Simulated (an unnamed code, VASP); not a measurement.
Two plane-wave programs on K2S

File POSCAR:

```
K2S
1.0
    0.0000000000      3.7069394613      3.7069394613
    3.7069394613      0.0000000000      3.7069394613
    3.7069394613      3.7069394613      0.0000000000
K S
2 1
Direct
    0.2500000000      0.2500000000      0.2500000000
    0.7500000000      0.7500000000      0.7500000000
    0.0000000000      0.0000000000      0.0000000000
```

File INCAR.step1:

```
SYSTEM = K2S
PREC = Accurate
ENCUT = 400
EDIFF = 1E-5
ISMEAR = 0
SIGMA = 0.01
LREAL = .FALSE.
LASPH = .TRUE.
NELM = 120
ALGO = Normal
ISIF = 2
LWAVE = .TRUE.
LCHARG = .FALSE.
NBANDS = 19
GGA = PE
GGA_COMPAT = .FALSE.
```

INCAR.step2

```
SYSTEM = K2S
PREC = Accurate
ENCUT = 400
EDIFF = 1E-6
ISMEAR = 0
SIGMA = 0.01
LREAL = .FALSE.
LASPH = .TRUE.
NELM = 120
ALGO = Normal
ISIF = 2
LWAVE = .FALSE.
LCHARG = .FALSE.
GGA = PE
LHFCALC = .TRUE.
AEXX = 0.25
PRECFOCK = Normal
NBANDS = 19
ISTART = 1
GGA_COMPAT = .FALSE.
```

The input KPOINTS:

```
regular mesh
0
G
  4 4 4
  0 0 0
```

The input input:

```
crystal:
  lattice:
    - [0.0, 3.7069394613, 3.7069394613]
    - [3.7069394613, 0.0, 3.7069394613]
    - [3.7069394613, 3.7069394613, 0.0]
  atoms:
    - { symbol: K, position: [0.25, 0.25, 0.25] }
    - { symbol: K, position: [0.75, 0.75, 0.75] }
    - { symbol: S, position: [0.0, 0.0, 0.0] }
kpoints:
  mp_grid: { grid: [4, 4, 4] }
  band_path:
    path:
      - [0.0, 0.0, 0.0]
      - [0.5, 0.0, 0.5]
      - [0.625, 0.25, 0.625]
      - [0.375, 0.375, 0.75]
      - [0.5, 0.5, 0.5]
      - [0.5, 0.25, 0.75]
      - [0.0, 0.5, 0.5]
    npoints: 1
hamiltonian:
  xc: pbe0
scf:
  occupations: { method: fixed }
  n_extra_bands: 4
output:
  forces: true
  stress: true
  eigenvalues: true
```

Alike in both runs: functional PBE0; k mesh 4 × 4 × 4; no spin polarisation.

```csv
,VASP,unnamed code
version,VASP 6.6.1,unnamed code
potentials or method,"VASP PAW PBE potentials, release 64 (K_sv, S)",unnamed-code PAW
plane-wave cutoff (eV),400,420
occupations,"gaussian, width 0.01 eV",fixed
valence electrons in the cell,24,24
task,single point,band structure
```

The unnamed code gave:

| Item | Value |
| --- | --- |
| gap on the k mesh at the Fermi level (eV) | 4.00 |
| least direct gap on the mesh (eV) | 4.18 |
| pressure (GPa) | 0.0 |

What did VASP give for the same quantities?

gap on the k mesh at the Fermi level (eV): 4.01; least direct gap on the mesh (eV): 4.19; pressure (GPa): 0.1.

Run times:

|  | VASP | unnamed code |
| --- | --- | --- |
| wall time | not given | 21 s |
| run on | 1 core | 2 threads |
| processor | Intel Xeon Platinum 8259CL (Skylake/Cascade Lake) | AMD EPYC 7R13 (Zen 3) |
| GPUs | none | 1 NVIDIA H100 GPU |
| launch command | `mpirun -np 1 vasp_std > vasp.out` | not recorded |

Each time is that of a single run on a shared host, so it is rough. A time includes anything else that the run computed. The unnamed code was a development build. These times show the scale of the cost.
